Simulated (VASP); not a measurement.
# YN (Fm-3m) in VASP: notebook, part 2 of 2

VASP 6.6.1.

### 5 Single point, PBEsol

This run uses another cell than the first one, of 13.01 Å³/atom, 0.897 times its volume.

File INCAR:

```
PREC = Accurate
ENCUT = 600
EDIFF = 1E-6
ISMEAR = -1
SIGMA = 0.05
LREAL = False
LASPH = True
NELM = 120
ALGO = Normal
ISIF = 2
LWAVE = False
LCHARG = False
GGA = PS
NBANDS = 15
GGA_COMPAT = False
```

File KPOINTS:

```
Automatic mesh
0
Gamma
  9 9 9
```

File POSCAR:

```
YN
1.0
    0.0000000000      2.3520296509      2.3520296509
    2.3520296509      0.0000000000      2.3520296509
    2.3520296509      2.3520296509      0.0000000000
Y N
1 1
Direct
    0.0000000000      0.0000000000      0.0000000000
    0.5000000000      0.5000000000      0.5000000000
```

Potentials or basis: VASP PAW PBE potentials, release 64 (Y_sv, N).

Started as:

```console
$ cat potpaw_PBE.64/Y_sv/POTCAR potpaw_PBE.64/N/POTCAR > POTCAR
$ mpirun -np 1 vasp_std > vasp.out
```

OUTCAR:

```text
PREC = Accurate
   ENCUT = 600
   EDIFF = 1E-6
   ISMEAR = -1
   LREAL = False
   LASPH = True
   NELM = 120
   ISIF = 2
   GGA = PS

 ion  position               nearest neighbor table
   1  0.000  0.000  0.000-   2 2.35   2 2.35   2 2.35   2 2.35   2 2.35   2 2.35
   2  0.500  0.500  0.500-   1 2.35   1 2.35   1 2.35   1 2.35   1 2.35   1 2.35

  LATTYP: Found a face centered cubic cell.
 ALAT       =     4.7040593018

  Lattice vectors:

 A1 = (   0.0000000000,   2.3520296509,   2.3520296509)
 A2 = (   2.3520296509,   0.0000000000,   2.3520296509)
 A3 = (   2.3520296509,   2.3520296509,   0.0000000000)

Analysis of symmetry for initial positions (statically):
=====================================================================
 Subroutine PRICEL returns:
 Original cell was already a primitive cell.

 Routine SETGRP: Setting up the symmetry group for a
 face centered cubic supercell.

 Subroutine GETGRP returns: Found 48 space group operations
 (whereof 48 operations were pure point group operations)
 out of a pool of 48 trial point group operations.

The static configuration has the point symmetry O_h .

Analysis of symmetry for dynamics (positions and initial velocities):
=====================================================================
 Subroutine PRICEL returns:
 Original cell was already a primitive cell.

 Routine SETGRP: Setting up the symmetry group for a
 face centered cubic supercell.

 Subroutine GETGRP returns: Found 48 space group operations
 (whereof 48 operations were pure point group operations)
 out of a pool of 48 trial point group operations.

The dynamic configuration has the point symmetry O_h .

 Subroutine INISYM returns: Found 48 space group operations
 (whereof 48 operations are pure point group operations),
 and found     1 'primitive' translations

----------------------------------------------------------------------------------------

                                     Primitive cell

  volume of cell :      26.0231

[... 113 lines left out ...]
   GGA     = PS    functional components
   LHFCALC =     F    Hartree Fock is set to
   AEXX    =    0.0000 exact exchange contribution
   IVDW    =     0    specifies the selected vdW correction
   LEPSILON=     F    determine dielectric tensor
   LRPA    =     F    only Hartree local field effects (RPA)
 non-spin polarized calculation
  energy-cutoff  :      600.00
  volume of cell :       26.02
 maximum number of plane-waves:       893
   NGX = 13   NGY = 13   NGZ = 13

 number of electron      16.0000000 magnetization

 Free energy of the ion-electron system (eV)
  ---------------------------------------------------
  ext. energy  EPLUGINS =         0.00000000
  ---------------------------------------------------
  free energy    TOTEN  =       -18.98364128 eV

  energy without entropy =      -18.98254421  energy(sigma->0) =      -18.98309275

 E-fermi :   4.6576     XC(G=0): -12.0201

 val. band max:        4.4781793126   @ k =   0.1111   0.1111   0.0000
 cond. band min:       4.6637750594   @ k =   0.4444   0.4444   0.0000
 fundamental gap:      0.1855957468
 Fermi energy:         4.6575595166

 k-point     1 :       0.0000    0.0000    0.0000
  band No.  band energies     occupation
      1     -35.4948      2.00000
      2     -15.0354      2.00000
      3     -15.0354      2.00000
      4     -15.0354      2.00000
      5      -8.4329      2.00000
      6       4.7225      0.42891
      7       4.7225      0.42891
      8       4.7225      0.42891
      9       7.9795      0.00000
     10       7.9795      0.00000
     11       7.9795      0.00000
     12       9.9220      0.00000
     13      10.2931      0.00000
     14      10.2931      0.00000
[... 401 lines left out ...]
      2     -16.2902      2.00000
      3     -15.5094      2.00000
      4     -15.5094      2.00000
      5      -8.0035      2.00000
      6       3.3020      2.00000
      7       4.4277      1.98005
      8       4.4277      1.98005
      9       4.6638      0.93792
     10      12.2667      0.00000
     11      13.0731      0.00000
     12      13.5480      0.00000
     13      13.5480      0.00000
     14      15.9474      0.00000
     15      18.1121      0.00000

 [... further k-points ...]
[... 5 lines left out ...]
  --------------------------------------------------------------------------------------
  -------------------------------------------------------------------------------------
  Total        3.1922720      3.1922720      3.1922720      0.0000000      0.0000000      0.0000000
  in kB      196.5405198    196.5405198    196.5405198      0.0000000      0.0000000      0.0000000
  external PRESSURE =     196.5405198 kB  Pullay stress =       0.0000000 kB

 VOLUME and BASIS-vectors are now :
 -----------------------------------------------------------------------------
  energy-cutoff  :      600.00
  volume of cell :       26.02
      direct lattice vectors                 reciprocal lattice vectors
     0.000000000  2.352029651  2.352029651    -0.212582354  0.212582354  0.212582354
     2.352029651  0.000000000  2.352029651     0.212582354 -0.212582354  0.212582354
     2.352029651  2.352029651  0.000000000     0.212582354  0.212582354 -0.212582354

 POSITION                                       TOTAL-FORCE (eV/Angst)
 -----------------------------------------------------------------------------------
      0.00000      0.00000      0.00000        -0.000000     -0.000000     -0.000000
      2.35203      2.35203      2.35203         0.000000      0.000000      0.000000
 -----------------------------------------------------------------------------------
    total drift:                                0.000000      0.000000      0.000000

  FREE ENERGIE OF THE ION-ELECTRON SYSTEM (eV)
  ---------------------------------------------------
  free  energy   TOTEN  =       -18.9836412844 eV

  energy  without entropy=      -18.9825442144  energy(sigma->0) =      -18.98309275
```

OSZICAR:

```text
N       E                     dE             d eps       ncg     rms          rms(c)
DAV:   1     0.573279402458E+02    0.57328E+02   -0.93393E+03  1058   0.122E+03
DAV:   2    -0.193109113947E+02   -0.76639E+02   -0.69420E+02  1401   0.256E+02
DAV:   3    -0.223086945894E+02   -0.29978E+01   -0.29828E+01  1334   0.435E+01
DAV:   4    -0.223544618190E+02   -0.45767E-01   -0.45737E-01  1282   0.520E+00
DAV:   5    -0.223553646144E+02   -0.90280E-03   -0.90279E-03  1254   0.546E-01    0.405E+01
DAV:   6    -0.191841196763E+02    0.31712E+01   -0.73634E+00  1198   0.254E+01    0.396E+01
DAV:   7    -0.190091777907E+02    0.17494E+00   -0.52931E-01  1331   0.654E+00    0.275E+01
DAV:   8    -0.189952511157E+02    0.13927E-01   -0.18742E-01  1663   0.376E+00    0.878E+00
DAV:   9    -0.189832757987E+02    0.11975E-01   -0.19032E-02  1504   0.140E+00    0.170E+00
DAV:  10    -0.189836738405E+02   -0.39804E-03   -0.24722E-03  1113   0.444E-01    0.270E-01
DAV:  11    -0.189836481366E+02    0.25704E-04   -0.14420E-04  1324   0.103E-01    0.250E-01
DAV:  12    -0.189836406372E+02    0.74994E-05   -0.13937E-05  1344   0.301E-02    0.610E-02
DAV:  13    -0.189836412844E+02   -0.64721E-06   -0.54866E-07   812   0.810E-03
   1 F= -.18983641E+02 E0= -.18983093E+02  d E =-.109707E-02
```

stdout:

```text
POSCAR found type information on POSCAR Y N
 POSCAR found :  2 types and       2 ions
 scaLAPACK will be used
 -----------------------------------------------------------------------------
|                                                                             |
|                                                                             |
|     You enforced a specific xc type in the INCAR file but a different       |
|     I HOPE YOU KNOW WHAT YOU ARE DOING!                                     |
|                                                                             |
 -----------------------------------------------------------------------------

 LDA part: xc-table for (Slater+PW92), standard interpolation
 POSCAR, INCAR and KPOINTS ok, starting setup
 FFT: planning ... GRIDC
 FFT: planning ... GRID_SOFT
 FFT: planning ... GRID
 WAVECAR not read
 entering main loop
```

Run time: 22 s. Hardware: 1 thread of Intel Xeon Platinum 8488C (Sapphire Rapids), shared host; peak memory 0.18 GiB.

Results:

* Free energy: -18.9836 eV
* Pressure: 19.7 GPa
* Band gap on the k mesh: zero (band 8 reaches 4.72 eV, above the bottom of band 9 at 4.66 eV)

Levels at points of the mesh, in eV from the Fermi level:
| k point | band 6 | band 7 | band 8 | band 9 | band 10 | band 11 |
| --- | --- | --- | --- | --- | --- | --- |
| (0.00, 0.00, 0.00) | 0.06 | 0.06 | 0.06 | 3.32 | 3.32 | 3.32 |

Caveat: the PAW data sets were made with another functional, which shifts forces and pressure a little.

### 6 The runs side by side

```csv
level,cell,k mesh,gap on the mesh (eV),pressure (GPa)
PBEsol,"a = 3.449 Å, angles 60.0°, 2 atoms",6 × 6 × 6,0.09,-2.2
PBE,"a = 3.449 Å, angles 60.0°, 2 atoms",6 × 6 × 6,0.17,2.8
PBEsol,"a = 3.285 Å, angles 60.0°, 2 atoms",9 × 9 × 9,none,29.6
PBEsol,"a = 3.326 Å, angles 60.0°, 2 atoms",9 × 9 × 9,none,19.7
```

Alike in all rows: task single point; potentials or basis VASP PAW PBE potentials, release 64 (Y_sv, N); no spin polarisation; cutoff (eV) 600; smearing fermi-dirac 0.05 eV.

Caveats: the PAW data sets were made with another functional, which shifts forces and pressure a little (some runs).

Total energies depend on the potentials used, so only differences within one code and one set of settings carry meaning.
